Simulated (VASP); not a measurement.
Write the native input for VASP 6.6.1 that does the following.

```yaml
Task: single point
Functional: PBE
Potentials_or_basis: VASP PAW PBE potentials, release 64 (Ti_sv, O)
Cutoff: 520 eV
k_mesh: 1 × 1 × 1
Occupations: fermi-dirac, width 0.01 eV
Spin: no spin polarisation
Dipole_correction: no
Further_INCAR_settings: ALGO = Normal; EDIFF = 1e-06; NBANDS = 117
```

The structure of Ti8O17 (a cell with a defect) lies in POSCAR:

```
Ti8O17
1.0
    0.0000000000     -7.5970067500      0.0000000000
    7.5970067500      0.0000000000      0.0000000000
   -1.8992516900      1.8992516900      4.8515712600
Ti O
8 17
Direct
   -0.0039283556      0.0039462048      0.0096502925
    0.3888008985      0.1373140157      0.5149126407
   -0.0013428622      0.5076746863      0.0125046897
    0.3866134991      0.6327579060      0.5133029477
    0.4983418698     -0.0023306149      0.0087333660
    0.8747754576      0.1356978372      0.5210769273
    0.5011289675      0.5025037592      0.0181143208
    0.8832478514      0.6311101630      0.5187046039
    0.4626724025      0.2292777079      0.9166014294
    0.1022724259      0.0173099184      0.4300206023
    0.2794084599      0.0186655028      0.1123427069
    0.4292903413      0.4103952129      0.6092871283
    0.4727475163      0.7308938622      0.9277749648
    0.1070690068      0.6236694285      0.4294749265
    0.2774641088      0.5139442933      0.1058478418
    0.4266180661      0.9024829288      0.6132737259
    1.0040979691      0.2294796296      0.9114895707
    0.6090083232      0.1151036448      0.4327541328
    0.7763786122      0.0256923606      0.1065376862
    0.8702519819      0.4104942663      0.6090227519
    1.0026124196      0.7301762106      0.9266629200
    0.6065991933      0.6223275398      0.4181296449
    0.7798945085      0.5074753560      0.1052559764
    0.8746994473      0.9025918708      0.6159341330
    0.1051056221      0.2068885117      0.4214719482
```

The input as run:

INCAR

```
PREC     = Accurate       # precision mode
ENCUT    = 520            # plane-wave cutoff, eV
EDIFF    = 1E-6           # SCF threshold, eV
ISMEAR   = -1             # smearing method
SIGMA    = 0.01           # smearing width, eV
LREAL    = F              # projectors in reciprocal space
LASPH    = T              # aspherical terms in the spheres
NELM     = 120            # most SCF steps
ALGO     = Normal         # electronic algorithm
ISIF     = 2              # what is computed and relaxed
LWAVE    = F              # write WAVECAR
LCHARG   = T              # write CHGCAR
GGA      = PE             # functional
LELF     = T              # ELF
LVHAR    = T            
NBANDS   = 117            # bands
GGA_COMPAT= F
```

KPOINTS

```
Automatic mesh
0
Gamma
  1 1 1
```

Potentials or basis: VASP PAW PBE potentials, release 64 (Ti_sv, O).

Run with:

```console
$ cat potpaw_PBE.64/Ti_sv/POTCAR potpaw_PBE.64/O/POTCAR > POTCAR
$ mpirun -np 1 vasp_gam > vasp.out
```

Results of the run:

```yaml
Pressure: 1.7 GPa
Largest_force: 0.330 eV/Å
```

Caveat: the k points lie up to 1.28 Å⁻¹ apart, too coarse for converged energies, forces and pressures.

Run time: 3.4 min on 1 thread of Intel Xeon 8481C (shared host), peak memory 0.36 GiB.
